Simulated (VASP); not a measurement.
Wanted: the native input for a VASP 6.6.1 run.

```
Task                   : relaxation of cell and atoms
Functional             : PBE
Potentials or basis    : VASP PAW PBE potentials, release 64 (Y_sv, Al, Se)
Cutoff                 : 500 eV
k mesh                 : 6 × 6 × 2
Occupations            : gaussian, width 0.1 eV
Spin                   : no spin polarisation
Dipole correction      : no
Further INCAR settings : ALGO = Normal; EDIFF = 1e-07; IBRION = 2; EDIFFG = -0.04; NSW = 90; ISIF = 3
```

The structure of YAlSe3 lies in POSCAR:

```
YAlSe3
1.0
    3.6988948851      0.0000000000      0.0000000000
    0.0000000000      3.6988948851      0.0000000000
    0.0000000000      0.0000000000     10.1273577915
Y Al Se
1 1 3
Direct
    0.5000000000      0.5000000000      0.0000000000
    0.5000000000      0.5000000000      0.5000000000
    0.5000000000      0.5000000000      0.2563852149
    0.5000000000      0.5000000000      0.7436147851
    0.0000000000      0.0000000000      0.5000000000
```

The cell was generated, and may not be a known phase.

One way to write it, as run:

INCAR

```
SYSTEM = YAlSe3
PREC = Accurate
ENCUT = 500
EDIFF = 1E-7
ISMEAR = 0
SIGMA = 0.1
LREAL = .FALSE.
LASPH = .TRUE.
NELM = 120
ALGO = Normal
ISIF = 3
LWAVE = .FALSE.
LCHARG = .FALSE.
GGA = PE
IBRION = 2
NSW = 90
EDIFFG = -0.04
GGA_COMPAT = .FALSE.
NELMIN = 4
```

KPOINTS

```
Automatic mesh
0
G
  6 6 2
  0 0 0
```

Potentials or basis: VASP PAW PBE potentials, release 64 (Y_sv, Al, Se).

Run with:

```sh
$ cat potpaw_PBE.64/Y_sv/POTCAR potpaw_PBE.64/Al/POTCAR potpaw_PBE.64/Se/POTCAR > POTCAR
$ mpirun -np 1 vasp_std > vasp.out
```

Results of the run:

* Relaxed volume: 27.97 Å³/atom
* Relaxed cell: a = 3.727 Å, b = 3.727 Å, c = 10.069 Å, α = 90.00°, β = 90.00°, γ = 90.00°
* Space group after relaxing (to 0.1 Å): P4/mmm (No. 123)
* Energy gained by relaxing: 1.0 meV/atom
* Ionic steps: 4
* Pressure after relaxing: 0.0 GPa
* Largest force after relaxing: 0.029 eV/Å
* Band gap on the k mesh: zero (bands 16 and 17 overlap by 0.52 eV)

Run time: 4.1 min on 1 thread of Oxide Virtual Turin-like Processor, on a shared host, peak memory 0.25 GiB.
